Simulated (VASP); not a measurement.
# SiSn2 (Fd-3m) in VASP: further runs

The runs below take SiSn2 through relaxation of cell and atoms, single point, with PBE.

All numbers are computed with VASP 6.6.1; they aren't measurements. Logs are shortened: lines on timing, memory, paths and dates and some standing lists are left out, and cuts for length are marked.

## (1) The cell of the first run

The structure is cubic, space group Fd-3m (No. 227). The conventional cell has a = 8.670 Å, b = 8.670 Å, c = 8.670 Å, α = 90.00°, β = 90.00°, γ = 90.00°. Within 4.7 Å of Si (site symmetry -43m) lie 12 Sn at 3.59 Å and 4 Si at 3.75 Å. Within 4.0 Å of Sn (site symmetry -3m) lie 6 Sn at 3.07 Å and 6 Si at 3.59 Å.

The cell was generated, and may not be a known phase.

## (2) Relaxation of cell and atoms, PBE

Input file INCAR:

```
PREC     = Accurate       # precision mode
ENCUT    = 500            # plane-wave cutoff, eV
EDIFF    = 1E-7           # SCF threshold, eV
ISMEAR   = 0              # smearing method
SIGMA    = 0.2            # smearing width, eV
LREAL    = F              # projectors in reciprocal space
LASPH    = T              # aspherical terms in the spheres
NELM     = 120            # most SCF steps
ALGO     = Normal         # electronic algorithm
ISIF     = 3              # what is computed and relaxed
LWAVE    = F              # write WAVECAR
LCHARG   = F              # write CHGCAR
GGA      = PE             # functional
IBRION   = 2              # ionic algorithm
NSW      = 36             # ionic steps
EDIFFG   = -0.08          # ionic threshold
GGA_COMPAT= F            
NELMIN   = 4
```

Input file KPOINTS:

```
Automatic mesh
0
Gamma
  3 3 3
```

Input file POSCAR:

```
SiSn2
1.0
    0.0000000000      4.3351430700      4.3351430700
    4.3351430700      0.0000000000      4.3351430700
    4.3351430700      4.3351430700      0.0000000000
Si Sn
2 4
Direct
    0.0000000000      0.0000000000      0.0000000000
    0.2500000000      0.2500000000      0.2500000000
    0.6250000000      0.6250000000      0.6250000000
    0.1250000000      0.6250000000      0.6250000000
    0.6250000000      0.6250000000      0.1250000000
    0.6250000000      0.1250000000      0.6250000000
```

Potentials or basis: VASP PAW PBE potentials, release 64 (Si, Sn_d).

Launch:

```
$ cat potpaw_PBE.64/Si/POTCAR potpaw_PBE.64/Sn_d/POTCAR > POTCAR
$ mpirun -np 1 vasp_std > vasp.out
```

OUTCAR:

```text
PREC = Accurate
   ENCUT = 500
   EDIFF = 1E-7
   ISMEAR = 0
   LREAL = F
   LASPH = T
   NELM = 120
   ISIF = 3
   GGA = PE
   IBRION = 2
   NSW = 36
   EDIFFG = -0.08
   NELMIN = 4

 ion  position               nearest neighbor table
   1  0.000  0.000  0.000-
   2  0.250  0.250  0.250-
   3  0.625  0.625  0.625-   4 3.07   5 3.07   6 3.07   5 3.07   6 3.07   4 3.07
   4  0.125  0.625  0.625-   3 3.07   5 3.07   6 3.07   3 3.07   5 3.07   6 3.07
   5  0.625  0.625  0.125-   3 3.07   3 3.07   4 3.07   6 3.07   6 3.07   4 3.07
   6  0.625  0.125  0.625-   3 3.07   5 3.07   3 3.07   4 3.07   5 3.07   4 3.07

  LATTYP: Found a face centered cubic cell.
 ALAT       =     8.6702861400

  Lattice vectors:

 A1 = (   0.0000000000,   4.3351430700,   4.3351430700)
 A2 = (   4.3351430700,   0.0000000000,   4.3351430700)
 A3 = (   4.3351430700,   4.3351430700,   0.0000000000)

Analysis of symmetry for initial positions (statically):
=====================================================================
 Subroutine PRICEL returns:
 Original cell was already a primitive cell.

 Routine SETGRP: Setting up the symmetry group for a
 face centered cubic supercell.

 Subroutine GETGRP returns: Found 48 space group operations
 (whereof 24 operations were pure point group operations)
 out of a pool of 48 trial point group operations.

The static configuration has the point symmetry T_d .
 The point group associated with its full space group is O_h .

Analysis of symmetry for dynamics (positions and initial velocities):
=====================================================================
 Subroutine PRICEL returns:
 Original cell was already a primitive cell.

 Routine SETGRP: Setting up the symmetry group for a
 face centered cubic supercell.

 Subroutine GETGRP returns: Found 48 space group operations
 (whereof 24 operations were pure point group operations)
 out of a pool of 48 trial point group operations.

The dynamic configuration has the point symmetry T_d .
 The point group associated with its full space group is O_h .

 Subroutine INISYM returns: Found 48 space group operations
 (whereof 24 operations are pure point group operations),
 and found     1 'primitive' translations

----------------------------------------------------------------------------------------

                                     Primitive cell

  volume of cell :     162.9447

  direct lattice vectors                    reciprocal lattice vectors
     0.000000000  4.335143070  4.335143070    -0.115336447  0.115336447  0.115336447
     4.335143070  0.000000000  4.335143070     0.115336447 -0.115336447  0.115336447
     4.335143070  4.335143070  0.000000000     0.115336447  0.115336447 -0.115336447

  length of vectors
     6.130818124  6.130818124  6.130818124     0.199768587  0.199768587  0.199768587

  position of ions in fractional coordinates (direct lattice)
     0.000000000  0.000000000  0.000000000
     0.250000000  0.250000000  0.250000000
     0.625000000  0.625000000  0.625000000
     0.125000000  0.625000000  0.625000000
     0.625000000  0.625000000  0.125000000
     0.625000000  0.125000000  0.625000000

  ion indices of the primitive-cell ions
   primitive index   ion index
                 1           1
                 2           2
                 3           3
                 4           4
                 5           5
                 6           6

----------------------------------------------------------------------------------------

 KPOINTS: Automatic mesh
[... 56 lines left out ...]
   TEBEG  =    0.0;   TEEND  =   0.0 temperature during run
   PSTRESS=    0.0 pullay stress
   NELECT =      64.0000    total number of electrons
   NUPDOWN=      -1.0000    fix difference up-down
   EMIN   =  10.00;   EMAX   =-10.00  energy-range for DOS
   EFERMI =   0.00;   METHOD = LEGACY
   ISMEAR =     0;   SIGMA  =   0.20  broadening in eV -4-tet -1-fermi 0-gaus
   EFERMI_NEDOS =   21; number of points for ismear=-14 and -15
   IALGO  =     38    algorithm
   IMIX   =      4    mixing-type and parameters
     AMIX     =   0.40;   BMIX     =  1.00
     AMIX_MAG =   1.60;   BMIX_MAG =  1.00
  volume/ion in A,a.u.               =      27.16       183.27
  Fermi-wavevector in a.u.,A,eV,Ry     =   1.198914  2.265619 19.556945  1.437395
  Thomas-Fermi vector in A             =   2.334791
   LORBIT       =      0    0 simple, 1 ext, 2 COOP (PROOUT), +10 PAW based schemes
   GGA     = PE    functional components
   LHFCALC =     F    Hartree Fock is set to
   AEXX    =    0.0000 exact exchange contribution
   IVDW    =     0    specifies the selected vdW correction
   LEPSILON=     F    determine dielectric tensor
   LRPA    =     F    only Hartree local field effects (RPA)
 conjugate gradient relaxation of ions
 non-spin polarized calculation
 Gauss-broadening in eV      SIGMA  =   0.20
  energy-cutoff  :      500.00
  volume of cell :      162.94
 maximum number of plane-waves:      4152
 NGX is ok and might be reduce to    48

--------------------------------------- Ionic step        1  -------------------------------------------

 number of electron      63.9999995 magnetization

 Free energy of the ion-electron system (eV)
  ---------------------------------------------------
  ext. energy  EPLUGINS =         0.00000000
  ---------------------------------------------------
  free energy    TOTEN  =       -22.26166439 eV

  energy without entropy =      -22.21062257  energy(sigma->0) =      -22.23614348

------------------------ aborting loop because EDIFF is reached ----------------------------------------

  FORCE on cell =-STRESS in cart. coord.  units (eV):
  Direction    XX          YY          ZZ          XY          YZ          ZX
  --------------------------------------------------------------------------------------
  -------------------------------------------------------------------------------------
  Total       -0.6872879     -0.6872879     -0.6872879     -0.0000000      0.0000000     -0.0000000
  in kB       -6.7578564     -6.7578564     -6.7578564     -0.0000000      0.0000000     -0.0000000
  external PRESSURE =      -6.7578564 kB  Pullay stress =       0.0000000 kB

 VOLUME and BASIS-vectors are now :
 -----------------------------------------------------------------------------
  energy-cutoff  :      500.00
  volume of cell :      162.94
      direct lattice vectors                 reciprocal lattice vectors
     0.000000000  4.335143070  4.335143070    -0.115336447  0.115336447  0.115336447
     4.335143070  0.000000000  4.335143070     0.115336447 -0.115336447  0.115336447
     4.335143070  4.335143070  0.000000000     0.115336447  0.115336447 -0.115336447

 POSITION                                       TOTAL-FORCE (eV/Angst)
 -----------------------------------------------------------------------------------
      0.00000      0.00000      0.00000         0.000000      0.000000      0.000000
      2.16757      2.16757      2.16757        -0.000000     -0.000000     -0.000000
      5.41893      5.41893      5.41893         0.000000     -0.000000      0.000000
      5.41893      3.25136      3.25136         0.000000     -0.000000      0.000000
      3.25136      3.25136      5.41893         0.000000      0.000000      0.000000
      3.25136      5.41893      3.25136         0.000000     -0.000000      0.000000
 -----------------------------------------------------------------------------------
    total drift:                                0.000000      0.000000      0.000000

  FREE ENERGIE OF THE ION-ELECTRON SYSTEM (eV)
  ---------------------------------------------------
  free  energy   TOTEN  =       -22.2616643856 eV

  energy  without entropy=      -22.2106225681  energy(sigma->0) =      -22.23614348

--------------------------------------- Ionic step        2  -------------------------------------------

 number of electron      64.0000016 magnetization

 Free energy of the ion-electron system (eV)
  ---------------------------------------------------
  ext. energy  EPLUGINS =         0.00000000
  ---------------------------------------------------
  free energy    TOTEN  =       -22.26717268 eV

  energy without entropy =      -22.21569665  energy(sigma->0) =      -22.24143467

 E-fermi :   6.6819     XC(G=0):  -9.8791

 val. band max:        6.5744374274   @ k =   0.3333   0.0000   0.0000
 cond. band min:       7.0402068975   @ k =   0.3333   0.0000   0.0000
 fundamental gap:      0.4657694701
 Fermi energy:         6.6819305625

 k-point     1 :       0.0000    0.0000    0.0000
  band No.  band energies     occupation
      1     -14.9508      2.00000
      2     -14.8366      2.00000
      3     -14.8366      2.00000
      4     -14.8366      2.00000
      5     -14.8323      2.00000
      6     -14.8323      2.00000
[... 153 lines left out ...]
     37       8.7663      0.00000
     38       9.3849      0.00000

------------------------ aborting loop because EDIFF is reached ----------------------------------------

  FORCE on cell =-STRESS in cart. coord.  units (eV):
  Direction    XX          YY          ZZ          XY          YZ          ZX
  --------------------------------------------------------------------------------------
  -------------------------------------------------------------------------------------
  Total        0.0309005      0.0309005      0.0309005     -0.0000000      0.0000000      0.0000000
  in kB        0.3089271      0.3089271      0.3089271     -0.0000000      0.0000000      0.0000000
  external PRESSURE =       0.3089271 kB  Pullay stress =       0.0000000 kB

 VOLUME and BASIS-vectors are now :
 -----------------------------------------------------------------------------
  energy-cutoff  :      500.00
  volume of cell :      160.26
      direct lattice vectors                 reciprocal lattice vectors
    -0.000000000  4.311186643  4.311186643    -0.115977350  0.115977350  0.115977350
     4.311186643  0.000000000  4.311186643     0.115977350 -0.115977350  0.115977350
     4.311186643  4.311186643 -0.000000000     0.115977350  0.115977350 -0.115977350

 POSITION                                       TOTAL-FORCE (eV/Angst)
 -----------------------------------------------------------------------------------
      0.00000      0.00000      0.00000         0.000000      0.000000      0.000000
      2.15559      2.15559      2.15559        -0.000000     -0.000000     -0.000000
      5.38898      5.38898      5.38898         0.000000      0.000000     -0.000000
      5.38898      3.23339      3.23339        -0.000000      0.000000     -0.000000
      3.23339      3.23339      5.38898        -0.000000      0.000000     -0.000000
      3.23339      5.38898      3.23339         0.000000      0.000000     -0.000000
 -----------------------------------------------------------------------------------
    total drift:                                0.000000      0.000000      0.000000

  FREE ENERGIE OF THE ION-ELECTRON SYSTEM (eV)
  ---------------------------------------------------
  free  energy   TOTEN  =       -22.2671726842 eV

  energy  without entropy=      -22.2156966488  energy(sigma->0) =      -22.24143467

 reached required accuracy - stopping structural energy minimisation
```

It took 64 s on 1 thread of Intel Xeon 8481C, shared host; peak memory 0.33 GiB.

Results:

```
Free energy                           : -22.2672 eV
Relaxed volume                        : 26.71 Å³/atom
Relaxed cell                          : a = 6.097 Å, b = 6.097 Å, c = 6.097 Å, α = 60.00°, β = 60.00°, γ = 60.00°
Space group after relaxing (to 0.1 Å) : Fd-3m (No. 227)
Energy gained by relaxing             : 0.9 meV/atom
Ionic steps                           : 2
Pressure after relaxing               : 0.0 GPa
Band gap on the k mesh                : zero (bands 32 and 33 overlap by 1.00 eV)
```

The path:
```
step  energy change (eV)  largest force (eV/Å)  pressure (GPa)  volume (Å³)
   1              0.0000                0.0000           -0.68       162.94
   2             -0.0055                0.0000            0.03       160.26
```

Final structure:
```
Si Sn
1.0
     0.00000    4.31119    4.31119
     4.31119    0.00000    4.31119
     4.31119    4.31119    0.00000
Si Sn
2 4
Direct
  0.00000 0.00000 0.00000
  0.25000 0.25000 0.25000
  0.62500 0.62500 0.62500
  0.12500 0.62500 0.62500
  0.62500 0.62500 0.12500
  0.62500 0.12500 0.62500
```

Caveat: the k points lie up to 0.42 Å⁻¹ apart in the final cell, too coarse for converged energies and pressures of a metal; spin-orbit coupling is left out, which moves the levels of the heavy elements.

## (3) Single point, PBE

Input file INCAR:

```
ALGO = Normal ; EDIFF = 1E-6
ENCUT = 500 ; GGA = PE
GGA_COMPAT = False ; ISIF = 2
ISMEAR = 0 ; LASPH = True
LCHARG = False ; LREAL = False
LWAVE = False ; NBANDS = 41
NELM = 120 ; PREC = Accurate
SIGMA = 0.2
```

Input file KPOINTS:

```
k-points
0
Gamma
  3 3 3
```

POSCAR is that of step 2.

Potentials or basis: VASP PAW PBE potentials, release 64 (Si, Sn_d).

Launch:

```
$ cat potpaw_PBE.64/Si/POTCAR potpaw_PBE.64/Sn_d/POTCAR > POTCAR
$ mpirun -np 1 vasp_std > vasp.out
```

OUTCAR:

```text
EDIFF = 1E-6
   ENCUT = 500
   GGA = PE
   ISIF = 2
   ISMEAR = 0
   LASPH = True
   LREAL = False
   NELM = 120
   PREC = Accurate

 ion  position               nearest neighbor table
   1  0.000  0.000  0.000-
   2  0.250  0.250  0.250-
   3  0.625  0.625  0.625-   4 3.07   5 3.07   6 3.07   5 3.07   6 3.07   4 3.07
   4  0.125  0.625  0.625-   3 3.07   5 3.07   6 3.07   3 3.07   5 3.07   6 3.07
   5  0.625  0.625  0.125-   3 3.07   3 3.07   4 3.07   6 3.07   6 3.07   4 3.07
   6  0.625  0.125  0.625-   3 3.07   5 3.07   3 3.07   4 3.07   5 3.07   4 3.07

  LATTYP: Found a face centered cubic cell.
 ALAT       =     8.6702861400

  Lattice vectors:

 A1 = (   0.0000000000,   4.3351430700,   4.3351430700)
 A2 = (   4.3351430700,   0.0000000000,   4.3351430700)
 A3 = (   4.3351430700,   4.3351430700,   0.0000000000)

Analysis of symmetry for initial positions (statically):
=====================================================================
 Subroutine PRICEL returns:
 Original cell was already a primitive cell.

 Routine SETGRP: Setting up the symmetry group for a
 face centered cubic supercell.

 Subroutine GETGRP returns: Found 48 space group operations
 (whereof 24 operations were pure point group operations)
 out of a pool of 48 trial point group operations.

The static configuration has the point symmetry T_d .
 The point group associated with its full space group is O_h .

Analysis of symmetry for dynamics (positions and initial velocities):
=====================================================================
 Subroutine PRICEL returns:
 Original cell was already a primitive cell.

 Routine SETGRP: Setting up the symmetry group for a
 face centered cubic supercell.

[... 108 lines left out ...]
   EFERMI_NEDOS =   21; number of points for ismear=-14 and -15
   IALGO  =     38    algorithm
   IMIX   =      4    mixing-type and parameters
     AMIX     =   0.40;   BMIX     =  1.00
     AMIX_MAG =   1.60;   BMIX_MAG =  1.00
  volume/ion in A,a.u.               =      27.16       183.27
  Fermi-wavevector in a.u.,A,eV,Ry     =   1.198914  2.265619 19.556945  1.437395
  Thomas-Fermi vector in A             =   2.334791
   LORBIT       =      0    0 simple, 1 ext, 2 COOP (PROOUT), +10 PAW based schemes
   GGA     = PE    functional components
   LHFCALC =     F    Hartree Fock is set to
   AEXX    =    0.0000 exact exchange contribution
   IVDW    =     0    specifies the selected vdW correction
   LEPSILON=     F    determine dielectric tensor
   LRPA    =     F    only Hartree local field effects (RPA)
 non-spin polarized calculation
 Gauss-broadening in eV      SIGMA  =   0.20
  energy-cutoff  :      500.00
  volume of cell :      162.94
 maximum number of plane-waves:      4152
 NGX is ok and might be reduce to    48

 number of electron      63.9999995 magnetization

 Free energy of the ion-electron system (eV)
  ---------------------------------------------------
  ext. energy  EPLUGINS =         0.00000000
  ---------------------------------------------------
  free energy    TOTEN  =       -22.26166508 eV

  energy without entropy =      -22.21062234  energy(sigma->0) =      -22.23614371

 E-fermi :   6.4983     XC(G=0):  -9.8068

 val. band max:        6.3850742053   @ k =   0.3333   0.3333   0.0000
 cond. band min:       6.8591464327   @ k =   0.3333   0.0000   0.0000
 fundamental gap:      0.4740722275
 Fermi energy:         6.4983497770

 k-point     1 :       0.0000    0.0000    0.0000
  band No.  band energies     occupation
      1     -15.1018      2.00000
      2     -14.9949      2.00000
      3     -14.9949      2.00000
      4     -14.9949      2.00000
      5     -14.9922      2.00000
      6     -14.9922      2.00000
[... 165 lines left out ...]
     40       9.9439      0.00000
     41      10.0087      0.00000

------------------------ aborting loop because EDIFF is reached ----------------------------------------

  FORCE on cell =-STRESS in cart. coord.  units (eV):
  Direction    XX          YY          ZZ          XY          YZ          ZX
  --------------------------------------------------------------------------------------
  -------------------------------------------------------------------------------------
  Total       -0.7007920     -0.7007920     -0.7007920     -0.0000000      0.0000000     -0.0000000
  in kB       -6.8906379     -6.8906379     -6.8906379     -0.0000000      0.0000000     -0.0000000
  external PRESSURE =      -6.8906379 kB  Pullay stress =       0.0000000 kB

 VOLUME and BASIS-vectors are now :
 -----------------------------------------------------------------------------
  energy-cutoff  :      500.00
  volume of cell :      162.94
      direct lattice vectors                 reciprocal lattice vectors
     0.000000000  4.335143070  4.335143070    -0.115336447  0.115336447  0.115336447
     4.335143070  0.000000000  4.335143070     0.115336447 -0.115336447  0.115336447
     4.335143070  4.335143070  0.000000000     0.115336447  0.115336447 -0.115336447

 POSITION                                       TOTAL-FORCE (eV/Angst)
 -----------------------------------------------------------------------------------
      0.00000      0.00000      0.00000        -0.000000     -0.000000     -0.000000
      2.16757      2.16757      2.16757         0.000000      0.000000      0.000000
      5.41893      5.41893      5.41893        -0.000000     -0.000000      0.000000
      5.41893      3.25136      3.25136        -0.000000     -0.000000      0.000000
      3.25136      3.25136      5.41893        -0.000000     -0.000000      0.000000
      3.25136      5.41893      3.25136        -0.000000     -0.000000      0.000000
 -----------------------------------------------------------------------------------
    total drift:                                0.000000      0.000000      0.000000

  FREE ENERGIE OF THE ION-ELECTRON SYSTEM (eV)
  ---------------------------------------------------
  free  energy   TOTEN  =       -22.2616650839 eV

  energy  without entropy=      -22.2106223357  energy(sigma->0) =      -22.23614371
```

stdout:

```text
POSCAR found type information on POSCAR SiSn
 POSCAR found :  2 types and       6 ions
 scaLAPACK will be used
 LDA part: xc-table for (Slater+PW92), standard interpolation
 POSCAR, INCAR and KPOINTS ok, starting setup
 FFT: planning ... GRIDC
 FFT: planning ... GRID_SOFT
 FFT: planning ... GRID
 WAVECAR not read
 entering main loop
```

Run time: 29 s. Hardware: 1 thread of Intel Xeon 8481C, shared host; peak memory 0.31 GiB.

What came out:

* Free energy: -22.2617 eV
* Pressure: -0.7 GPa
* Band gap on the k mesh: zero (bands 32 and 33 overlap by 0.96 eV)

Caveat: the k points lie up to 0.42 Å⁻¹ apart, too coarse for converged energies and pressures of a metal; spin-orbit coupling is left out, which moves the levels of the heavy elements.

The gap in the log of VASP goes by the Fermi energy; the results here count the filled bands.